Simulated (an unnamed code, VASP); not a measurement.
One calculation of Ge, two programs

```
Ge
1.0
     4.15900    0.00000    0.00000
    -2.07950    3.60180    0.00000
     0.00000    0.00000   28.00000
Ge
2
Direct
  0.33333 0.66667 0.51048
  0.66667 0.33333 0.48952
```

Alike in both runs: task single point; functional PBE; dispersion D3(BJ); k mesh 12 × 12 × 1; occupations gaussian, width 0.1 eV; no spin polarisation.

|  | VASP | unnamed code |
| --- | --- | --- |
| version | VASP 6.6.1 | unnamed code |
| potentials or method | VASP PAW PBE potentials, release 64 (Ge_d) | scalar-relativistic, plane waves, PAW |
| plane-wave cutoff (eV) | 520 | 420 |
| valence electrons in the cell | 28 | 28 |

```csv
,VASP,unnamed code,unnamed code less VASP
gap on the k mesh at the Fermi level (eV),none,none,-
rms of the force components (eV/Å),0.095,0.093,-0.0017
"work function, face that differs most (eV)",4.50,4.50,0.000
```

Atom by atom the forces differ by 0.002 eV/Å (rms over components). A gap of «none» marks a metal or a gap that the smearing closes.

Cost of the runs:

|  | VASP | unnamed code |
| --- | --- | --- |
| wall time | not given | 15 s |
| run on | 1 core | 1 thread |
| processor | Intel Xeon 8259CL | Arm Neoverse N1 |
| launch command | `mpirun -np 1 vasp_std > vasp.out` | `dft run input.yaml --threads 1 --pin off --max-ram 3072MiB --backend cpu --events-out ev --progress --plain --runs-dir out` |

Each time is that of a single run on a host shared with other jobs, which can slow it. A run may also have computed things that aren't shown. The unnamed code was a development build. These times show the scale of the cost.
